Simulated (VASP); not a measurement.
# K2NaLaN2 (F222) in VASP: single point with PBE

Aim: the single point of K2NaLaN2 with PBE.

Everything below comes from runs of VASP 6.6.1. Logs are shortened: lines on timing, memory, paths and dates and some standing lists are left out, and cuts for length are marked.

### 1 The cell of the first run

It takes space group F222 (No. 22, orthorhombic). Conventional cell: a = 5.670 Å, b = 7.601 Å, c = 13.184 Å, α = 90.00°, β = 90.00°, γ = 90.00°. K (site symmetry 2) has 3 Na at 2.46 to 3.14 Å and 3 K at 2.68 to 3.05 Å and 2 N at 3.26 Å within 3.3 Å. Na (site symmetry 222) has 2 N at 2.14 Å and 2 K at 2.46 Å within 2.8 Å. Within 3.7 Å of La (site symmetry 222) lie 4 N at 2.64 Å and 4 K at 3.63 Å. N (site symmetry 2) has 1 Na at 2.14 Å and 2 La at 2.64 Å within 2.8 Å.

The cell was generated, and may not be a known phase.

### 2 Single point, PBE

INCAR reads:

```
SYSTEM = K2NaLaN2
PREC = Accurate
ENCUT = 600
EDIFF = 1E-6
ISMEAR = 0
SIGMA = 0.15
LREAL = .False.
LASPH = .True.
NELM = 200
ALGO = Normal
ISIF = 2
LWAVE = .False.
LCHARG = .False.
GGA = PE
NBANDS = 32
GGA_COMPAT = .False.
LMAXMIX = 6
```

KPOINTS reads:

```
regular mesh
0
Gamma
  3 3 3
  0 0 0
```

POSCAR reads:

```
K2NaLaN2
1.0
    0.0000000000      3.8007305840      6.5919321758
    2.8352313224      0.0000000000      6.5919321758
    2.8352313224      3.8007305840      0.0000000000
K Na La N
2 1 1 2
Direct
    0.1762293196      0.8237706804      0.1762293196
    0.8237706804      0.1762293196      0.8237706804
    0.5000000000      0.5000000000      0.5000000000
    0.2500000000      0.2500000000      0.2500000000
    0.6624364004      0.6624364004      0.3375635996
    0.3375635996      0.3375635996      0.6624364004
```

Potentials or basis: VASP PAW PBE potentials, release 64 (K_sv, Na_pv, La, N).

On the command line:

```console
> cat potpaw_PBE.64/K_sv/POTCAR potpaw_PBE.64/Na_pv/POTCAR potpaw_PBE.64/La/POTCAR potpaw_PBE.64/N/POTCAR > POTCAR
> mpirun -np 1 vasp_std > vasp.out
```

OUTCAR:

```text
SYSTEM = K2NaLaN2
   PREC = Accurate
   ENCUT = 600
   EDIFF = 1E-6
   ISMEAR = 0
   LREAL = .False.
   LASPH = .True.
   NELM = 200
   ISIF = 2
   GGA = PE

 ion  position               nearest neighbor table
   1  0.176  0.824  0.176-   3 2.46   2 2.68   2 3.05   2 3.05   3 3.14   3 3.14   4 3.63   4 3.63

   2  0.824  0.176  0.824-   3 2.46   1 2.68   1 3.05   1 3.05   3 3.14   3 3.14   4 3.63   4 3.63

   3  0.500  0.500  0.500-   5 2.14   6 2.14   1 2.46   2 2.46   1 3.14   1 3.14   2 3.14   2 3.14

   4  0.250  0.250  0.250-   6 2.64   6 2.64   5 2.64   5 2.64   2 3.63   1 3.63   2 3.63   1 3.63

   5  0.662  0.662  0.338-   3 2.14   4 2.64   4 2.64
   6  0.338  0.338  0.662-   3 2.14   4 2.64   4 2.64

  LATTYP: Found a face centered orthorhombic cell.
 ALAT       =     5.6704626448
 B/A-ratio  =     1.3405363273
 C/A-ratio  =     2.3250068253

  Lattice vectors:

 A1 = (   0.0000000000,   3.8007305840,   6.5919321758)
 A2 = (   2.8352313224,   0.0000000000,   6.5919321758)
 A3 = (   2.8352313224,   3.8007305840,   0.0000000000)

Analysis of symmetry for initial positions (statically):
=====================================================================
 Subroutine PRICEL returns:
 Original cell was already a primitive cell.

 Routine SETGRP: Setting up the symmetry group for a
 face centered orthorhombic supercell.

 Subroutine GETGRP returns: Found  4 space group operations
 (whereof  4 operations were pure point group operations)
 out of a pool of  8 trial point group operations.

The static configuration has the point symmetry D_2 .

Analysis of symmetry for dynamics (positions and initial velocities):
=====================================================================
 Subroutine PRICEL returns:
 Original cell was already a primitive cell.

 Routine SETGRP: Setting up the symmetry group for a
 face centered orthorhombic supercell.

 Subroutine GETGRP returns: Found  4 space group operations
 (whereof  4 operations were pure point group operations)
 out of a pool of  8 trial point group operations.

The dynamic configuration has the point symmetry D_2 .

 Subroutine INISYM returns: Found  4 space group operations
 (whereof  4 operations are pure point group operations),
 and found     1 'primitive' translations

[... 86 lines left out ...]
   LREAL  =      F    real-space projection
   EDIFFG = 0.1E-04   stopping-criterion for IOM
   NSW    =      0    number of steps for IOM
   IBRION =     -1    ionic relax: 0-MD 1-quasi-New 2-CG
   NFREE  =      0    steps in history (QN), initial steepest desc. (CG)
   ISIF   =      2    stress and relaxation
   ISYM   =      2    0-nonsym 1-usesym 2-fastsym
   POTIM  = 0.5000    time-step for ionic-motion
   TEBEG  =    0.0;   TEEND  =   0.0 temperature during run
   PSTRESS=    0.0 pullay stress
   NELECT =      46.0000    total number of electrons
   NUPDOWN=      -1.0000    fix difference up-down
   EMIN   =  10.00;   EMAX   =-10.00  energy-range for DOS
   EFERMI =   0.00;   METHOD = LEGACY
   ISMEAR =     0;   SIGMA  =   0.15  broadening in eV -4-tet -1-fermi 0-gaus
   EFERMI_NEDOS =   21; number of points for ismear=-14 and -15
   IALGO  =     38    algorithm
   IMIX   =      4    mixing-type and parameters
     AMIX     =   0.40;   BMIX     =  1.00
     AMIX_MAG =   1.60;   BMIX_MAG =  1.00
  volume/ion in A,a.u.               =      23.68       159.79
  Fermi-wavevector in a.u.,A,eV,Ry     =   1.124160  2.124354 17.194158  1.263735
  Thomas-Fermi vector in A             =   2.260830
   LORBIT       =      0    0 simple, 1 ext, 2 COOP (PROOUT), +10 PAW based schemes
   GGA     = PE    functional components
   LHFCALC =     F    Hartree Fock is set to
   AEXX    =    0.0000 exact exchange contribution
   IVDW    =     0    specifies the selected vdW correction
   LEPSILON=     F    determine dielectric tensor
   LRPA    =     F    only Hartree local field effects (RPA)
 non-spin polarized calculation
 Gauss-broadening in eV      SIGMA  =   0.15
  energy-cutoff  :      600.00
  volume of cell :      142.07
 maximum number of plane-waves:      4795
 NGX is ok and might be reduce to    64

 number of electron      46.0000002 magnetization

 Free energy of the ion-electron system (eV)
  ---------------------------------------------------
  ext. energy  EPLUGINS =         0.00000000
  ---------------------------------------------------
  free energy    TOTEN  =       -21.09593286 eV

  energy without entropy =      -21.08680516  energy(sigma->0) =      -21.09136901

 E-fermi :   3.1644     XC(G=0):  -8.5714

 val. band max:        3.1214991004   @ k =   0.3333   0.3333   0.0000
 cond. band min:       3.7515545660   @ k =   0.3333   0.3333   0.0000
 fundamental gap:      0.6300554656
 Fermi energy:         3.1644050359

 k-point     1 :       0.0000    0.0000    0.0000
  band No.  band energies     occupation
      1     -30.0553      2.00000
      2     -29.5519      2.00000
      3     -28.8879      2.00000
      4     -21.5261      2.00000
      5     -21.3062      2.00000
      6     -20.9778      2.00000
[... 269 lines left out ...]
     31       6.0649      0.00000
     32       6.0935      0.00000

------------------------ aborting loop because EDIFF is reached ----------------------------------------

  FORCE on cell =-STRESS in cart. coord.  units (eV):
  Direction    XX          YY          ZZ          XY          YZ          ZX
  --------------------------------------------------------------------------------------
  -------------------------------------------------------------------------------------
  Total        0.2487939      0.0172269      0.3390188      0.0000000      0.0000000      0.0000000
  in kB        2.8057695      0.1942765      3.8232793      0.0000000      0.0000000      0.0000000
  external PRESSURE =       2.2744418 kB  Pullay stress =       0.0000000 kB

 VOLUME and BASIS-vectors are now :
 -----------------------------------------------------------------------------
  energy-cutoff  :      600.00
  volume of cell :      142.07
      direct lattice vectors                 reciprocal lattice vectors
     0.000000000  3.800730584  6.591932176    -0.176352454  0.131553655  0.075850295
     2.835231322  0.000000000  6.591932176     0.176352454 -0.131553655  0.075850295
     2.835231322  3.800730584  0.000000000     0.176352454  0.131553655 -0.075850295

 POSITION                                       TOTAL-FORCE (eV/Angst)
 -----------------------------------------------------------------------------------
      2.83523      1.33960      6.59193         0.000000     -0.011897      0.000000
      2.83523      6.26186      6.59193         0.000000      0.011897      0.000000
      2.83523      3.80073      6.59193         0.000000      0.000000      0.000000
      1.41762      1.90037      3.29597        -0.000000      0.000000      0.000000
      2.83523      3.80073      8.73347         0.000000      0.000000      0.051790
      2.83523      3.80073      4.45039         0.000000      0.000000     -0.051790
 -----------------------------------------------------------------------------------
    total drift:                               -0.000001     -0.000001      0.000001

  FREE ENERGIE OF THE ION-ELECTRON SYSTEM (eV)
  ---------------------------------------------------
  free  energy   TOTEN  =       -21.0959328557 eV

  energy  without entropy=      -21.0868051616  energy(sigma->0) =      -21.09136901
```

OSZICAR:

```text
N       E                     dE             d eps       ncg     rms          rms(c)
DAV:   1     0.559295093210E+03    0.55930E+03   -0.21245E+04   512   0.193E+03
DAV:   2     0.727189347210E+02   -0.48658E+03   -0.44351E+03   640   0.419E+02
DAV:   3    -0.214194458361E+02   -0.94138E+02   -0.88260E+02   792   0.175E+02
DAV:   4    -0.296520841461E+02   -0.82326E+01   -0.81961E+01   840   0.469E+01
DAV:   5    -0.303345840977E+02   -0.68250E+00   -0.68203E+00   928   0.124E+01    0.154E+01
DAV:   6    -0.237201601196E+02    0.66144E+01   -0.11382E+02   912   0.361E+01    0.171E+01
DAV:   7    -0.211395858244E+02    0.25806E+01   -0.21469E+01   864   0.338E+01    0.578E+00
DAV:   8    -0.211898541608E+02   -0.50268E-01   -0.31258E+00   896   0.978E+00    0.381E+00
DAV:   9    -0.211532870357E+02    0.36567E-01   -0.12441E+00   784   0.605E+00    0.235E+00
DAV:  10    -0.211130394852E+02    0.40248E-01   -0.77995E-01   848   0.304E+00    0.900E-01
DAV:  11    -0.210961933526E+02    0.16846E-01   -0.11447E-01   784   0.149E+00    0.310E-01
DAV:  12    -0.210961799974E+02    0.13355E-04   -0.19267E-02   880   0.115E+00    0.189E-01
DAV:  13    -0.210962500588E+02   -0.70061E-04   -0.46415E-03   848   0.326E-01    0.131E-01
DAV:  14    -0.210959146702E+02    0.33539E-03   -0.19248E-03   928   0.258E-01    0.315E-02
DAV:  15    -0.210959322217E+02   -0.17552E-04   -0.24228E-04   920   0.106E-01    0.162E-02
DAV:  16    -0.210959353715E+02   -0.31499E-05   -0.30219E-05   896   0.286E-02    0.153E-02
DAV:  17    -0.210959328564E+02    0.25152E-05   -0.25067E-05   872   0.276E-02    0.179E-03
DAV:  18    -0.210959328557E+02    0.67894E-09   -0.10626E-06   520   0.564E-03
   1 F= -.21095933E+02 E0= -.21091369E+02  d E =-.912769E-02
```

stdout:

```text
POSCAR found type information on POSCAR K NaLaN
 POSCAR found :  4 types and       6 ions
 scaLAPACK will be used
 LDA part: xc-table for (Slater+PW92), standard interpolation
 POSCAR, INCAR and KPOINTS ok, starting setup
 FFT: planning ... GRIDC
 FFT: planning ... GRID_SOFT
 FFT: planning ... GRID
 WAVECAR not read
 entering main loop
```

Wall time 1.8 min (1 thread of Intel Xeon (Emerald Rapids), shared host); peak memory 0.43 GiB.

What came out:

```
Free energy            : -21.0959 eV
Pressure               : 0.2 GPa
Largest force          : 0.052 eV/Å
Band gap on the k mesh : zero (bands 23 and 24 overlap by 0.02 eV)
```

Forces in eV/Å, atoms in the order of the input:
```
K    0.000 -0.012  0.000
K    0.000  0.012  0.000
Na   0.000  0.000  0.000
La   0.000  0.000  0.000
N    0.000  0.000  0.052
N    0.000  0.000 -0.052
```

Levels at points of the mesh, in eV from the Fermi level:
```csv
k point,band 21,band 22,band 23,band 24,band 25,band 26
"(0.00, 0.00, 0.00)",-1.09,-0.46,-0.18,-0.07,1.69,2.08
```

Caveat: the k points lie up to 0.49 Å⁻¹ apart; semilocal functionals underestimate gaps, and a narrow one can read as zero; spin-orbit coupling is left out, which moves the levels of the heavy elements.

The gap in the log of VASP goes by the Fermi energy; the results here count the filled bands.